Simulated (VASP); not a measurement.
Ta:

```
Ta
1.0
     0.00000    3.05330    3.05330
     3.05330    0.00000    3.05330
     3.05330    3.05330    0.00000
Ta
2
Direct
  0.00000 0.00000 0.00000
  0.25000 0.25000 0.25000
```

Base run:

```yaml
Program: VASP 6.6.1
Functional: PBE
Potentials_or_basis: VASP PAW PBE potentials, release 64 (Ta_pv)
Cutoff: 520 eV
k_mesh: 9 × 9 × 9
Occupations: fermi-dirac, width 0.03 eV
Spin: no spin polarisation
```

Its results: band gap on the k mesh zero (band 11 reaches 2.36 eV, above the bottom of band 12 at 1.70 eV); pressure 0.0 GPa.

Question: The run is repeated on the same cell with these changes: functional from PBE to LDA; potentials or basis from VASP PAW PBE potentials, release 64 (Ta_pv) to VASP PAW LDA potentials, release 64 (Ta_pv). What comes out?

Answer: Band gap on the k mesh zero (band 11 reaches 2.19 eV, above the bottom of band 12 at 1.55 eV); pressure -5.7 GPa.

Caveats: spin-orbit coupling is left out, which moves the levels of the heavy elements.

Of two timed runs behind this (inputs of 2 atoms), the shorter took 32 s of wall time and the longer 42 s, on one MPI rank of Intel Xeon 8259CL. Launch command: `mpirun -np 1 vasp_std > vasp.out`. The hosts were shared with other jobs.
